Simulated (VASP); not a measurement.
AlGa3N4: single point with LDA

The system is AlGa3N4.

```xyz
8
Lattice="4.6687 0.2912 0.2912 0.2912 4.6687 0.2912 0.2912 0.2912 4.6687" Properties=species:S:1:pos:R:3 pbc="T T T"
Al    0.0000    0.0000    0.0000
Ga    2.4800    2.4800    0.2912
Ga    2.4800    0.2912    2.4800
Ga    0.2912    2.4800    2.4800
N     3.8152    3.8152    1.5844
N     3.8152    1.5844    3.8152
N     1.5844    3.8152    3.8152
N     1.2876    1.2876    1.2876
```

```yaml
Program: VASP 6.6.1
Task: single point
Functional: LDA
Potentials_or_basis: VASP PAW LDA potentials, release 64 (Al, Ga_d, N)
Cutoff: 520 eV
k_mesh: 6 × 6 × 6
Occupations: gaussian, width 0.05 eV
Spin: no spin polarisation
Dipole_correction: no
Further_INCAR_settings: ALGO = Normal; EDIFF = 1e-07; NBANDS = 41
```

```
Pressure               : -15.3 GPa
Largest force          : 0.463 eV/Å
Band gap on the k mesh : 0.51 eV
```

Forces in eV/Å, atoms in the order of the input:
```
Al  -0.201 -0.201 -0.201
Ga  -0.236 -0.236 -0.246
Ga  -0.236 -0.246 -0.236
Ga  -0.246 -0.236 -0.236
N    0.269  0.269  0.265
N    0.269  0.265  0.269
N    0.265  0.269  0.269
N    0.118  0.118  0.118
```

Stress tensor (GPa, compression positive):
```
-15.27 -14.03 -14.03
-14.03 -15.27 -14.03
-14.03 -14.03 -15.27
```

Levels at points of the mesh, in eV from the valence-band top:
| k point | band 28 | band 29 | band 30 | band 31 | band 32 | band 33 | band 34 | band 35 |
| --- | --- | --- | --- | --- | --- | --- | --- | --- |
| (0.00, 0.00, 0.00) | -1.81 | -0.92 | 0.00 | 0.00 | 0.51 | 2.56 | 2.56 | 2.84 |
| (0.50, 0.00, 0.00) | -2.05 | -1.88 | -1.08 | -0.84 | 3.41 | 3.48 | 4.93 | 5.26 |
| (0.50, 0.50, 0.00) | -1.28 | -1.22 | -0.82 | -0.62 | 4.31 | 4.53 | 4.99 | 5.91 |
| (0.50, 0.50, 0.50) | -1.12 | -0.98 | -0.31 | -0.31 | 3.06 | 3.06 | 3.80 | 5.53 |

It took 3.1 min on 1 thread of Oxide Virtual Turin-like Processor (shared host), peak memory 0.2 GiB.

Caveat: the cell stands under tension; semilocal functionals underestimate gaps, and a narrow one can read as zero.
